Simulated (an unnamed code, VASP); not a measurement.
**BP: VASP beside the unnamed code**

Contents of INCAR:

```
SYSTEM = BP
PREC = Accurate
ENCUT = 420
EDIFF = 1E-6
ISMEAR = 0
SIGMA = 0.04
LREAL = .False.
LASPH = .True.
NELM = 120
ALGO = Normal
ISIF = 2
LWAVE = .False.
LCHARG = .False.
LDIPOL = .True.
IDIPOL = 3
DIPOL = 0.5 0.5 0.605
GGA = PE
IVDW = 12
NBANDS = 11
GGA_COMPAT = .False.
NELMDL = -8
```

Contents of KPOINTS:

```
regular mesh
0
Gamma
  12 12 1
  0 0 0
```

POSCAR

```
BP
1.0
    3.1484576594      0.0000000000      0.0000000000
   -1.5742288297      2.7266443158      0.0000000000
    0.0000000000      0.0000000000     18.2000000000
B P
1 1
Direct
    0.0000000000      0.0000000000      0.6050230335
    0.6666666667      0.3333333333      0.6046274542
```

Input for the unnamed code:

```yaml
crystal:
  lattice:
    - [3.1484576594, 0.0, 0.0]
    - [-1.5742288297, 2.7266443158, 0.0]
    - [0.0, 0.0, 18.2]
  atoms:
    - { symbol: B, position: [0.0, 0.0, 0.6050230335] }
    - { symbol: P, position: [0.6666666667, 0.3333333333, 0.6046274542] }
basis:
  ecutwfc: 420
kpoints:
  mp_grid: { grid: [12, 12, 1] }
hamiltonian:
  xc: pbe
  dispersion: d3bj
  pseudopotentials: { kind: paw, paw: { folder: soft_1 } }
scf:
  occupations: { method: gaussian, width: 0.04 }
  n_extra_bands: 6
  max_iter: 160
output:
  forces: true
  eigenvalues: true
  write_density: true
  write_potential: true
  elf: true
  volumetric_format: npy
efield:
  axis: 3
  dipole_correction: true
```

Alike in both runs: task single point; functional PBE; dispersion D3(BJ); k mesh 12 × 12 × 1; occupations gaussian, width 0.04 eV; no spin polarisation.

```csv
,VASP,unnamed code
version,VASP 6.6.1,unnamed code
potentials or method,"VASP PAW PBE potentials, release 64 (B, P), cutoff 420 eV","scalar-relativistic, plane waves, PAW"
valence electrons in the cell,8,8
```

```tsv
	VASP	unnamed code	unnamed code less VASP
gap on the k mesh at the Fermi level (eV)	0.84	0.83	-0.014
least direct gap on the mesh (eV)	0.84	0.83	-0.014
rms of the force components (eV/Å)	0.009	0.009	-0.0001
```

Atom by atom the forces differ by 0.000 eV/Å (rms over components).

How long it took:

- unnamed code: 1.4 s of wall time on 2 threads of an Intel Xeon 6975P-C (Granite Rapids), started by `dft run input.yaml --threads 2 --pin off --max-ram 5120MiB --backend cpu --events-out ev --progress --plain --runs-dir out`.

Each time is that of a single run on a shared host, so it is rough. A run may also have computed things that aren't shown. The unnamed code was a development build.
